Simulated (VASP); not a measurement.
Input of a VASP 6.6.1 run:

File INCAR:

```
SYSTEM = Ag
  ALGO = Normal
  DIPOL = 0.5 0.5 0.659
  EDIFF = 1E-6
  ENCUT = 400
  GGA = PE
  GGA_COMPAT = .False.
  IDIPOL = 3
  ISIF = 2
  ISMEAR = 1
  LASPH = .True.
  LCHARG = .False.
  LDIPOL = .True.
  LREAL = .False.
  LWAVE = .False.
  NBANDS = 30
  NELM = 120
  NELMDL = -8
  PREC = Accurate
  SIGMA = 0.1
```

Contents of KPOINTS:

```
k-points
0
Gamma
  15 15 1
  0 0 0
```

POSCAR

```
Ag
1.0
    2.9361876913      0.0000000000      0.0000000000
   -1.4680938457      2.5428131309      0.0000000000
    0.0000000000      0.0000000000     28.5339259478
Ag
4
Direct
    0.0000000000      1.0000000000      0.5319213120
    0.6666666667      0.3333333333      0.6173745280
    0.3333333333      0.6666666667      0.7014846924
    0.0000000000      1.0000000000      0.7852933895
```

Potentials or basis: VASP PAW PBE potentials, release 64 (Ag).

Command:

```console
$ cat potpaw_PBE.64/Ag/POTCAR > POTCAR
$ mpirun -np 1 vasp_std > vasp.out
```

Q: What does it give for the largest force?

A: 0.157 eV/Å.

Q: Predict the band gap on the k mesh.

A: Zero (bands 22 and 23 overlap by 6.42 eV).

Forces in eV/Å, atoms in the order of the input:
```
Ag   0.000  0.000  0.157
Ag   0.000  0.000 -0.119
Ag   0.000  0.000  0.010
Ag   0.000  0.000 -0.048
```

Cost: the PBE single point behind this (4 atoms in its input) needed 4 min of wall time on one MPI rank of Intel Xeon 8481C. The host was shared, so the time is rough.
